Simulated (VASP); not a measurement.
Here is a VASP 6.6.1 calculation.

File POSCAR:

```
AsH
1.0
    0.0000000000      2.2284187511      2.2284187511
    2.2284187511      0.0000000000      2.2284187511
    2.2284187511      2.2284187511      0.0000000000
H As
1 1
Direct
    0.0000000000      0.0000000000      0.0000000000
    0.5000000000      0.5000000000      0.5000000000
```

INCAR.step1

```
SYSTEM = AsH
PREC     = Accurate       ! precision mode
ENCUT    = 550            ! plane-wave cutoff, eV
ISMEAR   = 0              ! smearing method
SIGMA    = 0.0209         ! smearing width, eV
LREAL    = .FALSE.        ! projectors in reciprocal space
LASPH    = .TRUE.         ! aspherical terms in the spheres
NELM     = 120            ! most SCF steps
NBANDS   = 10             ! bands
GGA      = PE             ! functional
ALGO     = Normal         ! electronic algorithm
EDIFF    = 1E-5           ! SCF threshold, eV
LWAVE    = .TRUE.         ! write WAVECAR
LCHARG   = .FALSE.        ! write CHGCAR
GGA_COMPAT= .FALSE.
```

Contents of INCAR.step2:

```
SYSTEM = AsH
PREC     = Accurate       ! precision mode
ENCUT    = 550            ! plane-wave cutoff, eV
EDIFF    = 1E-6           ! SCF threshold, eV
ISMEAR   = 0              ! smearing method
SIGMA    = 0.0209         ! smearing width, eV
LREAL    = .FALSE.        ! projectors in reciprocal space
LASPH    = .TRUE.         ! aspherical terms in the spheres
NELM     = 120            ! most SCF steps
ALGO     = Normal         ! electronic algorithm
ISIF     = 2              ! what is computed and relaxed
LWAVE    = .FALSE.        ! write WAVECAR
LCHARG   = .FALSE.        ! write CHGCAR
METAGGA  = R2SCAN         ! meta-GGA
LMIXTAU  = .TRUE.       
NBANDS   = 10             ! bands
ISTART   = 1            
GGA_COMPAT= .FALSE.
```

The input KPOINTS:

```
Automatic mesh
0
G
  10 10 10
  0 0 0
```

Potentials or basis: VASP PAW PBE potentials, release 64 (H, As).

Launch:

```console
$ cat potpaw_PBE.64/H/POTCAR potpaw_PBE.64/As/POTCAR > POTCAR
$ cp INCAR.step1 INCAR
$ mpirun -np 1 vasp_std > vasp.out
$ cp INCAR.step2 INCAR
$ mpirun -np 1 vasp_std > vasp.out
```

**Question.** What does it give for the pressure?

**Answer.** -0.2 GPa.

**Question.** What does it give for the band gap on the k mesh?

**Answer.** Zero (bands 3 and 4 overlap by 7.38 eV).

Caveat: the PAW data sets were made with another functional, which shifts forces and pressure a little.

The r2SCAN single point behind this (2 atoms in its input) took 40 s of wall time on one MPI rank of Intel Xeon 8259CL. The host was shared with other jobs, which can slow a run.
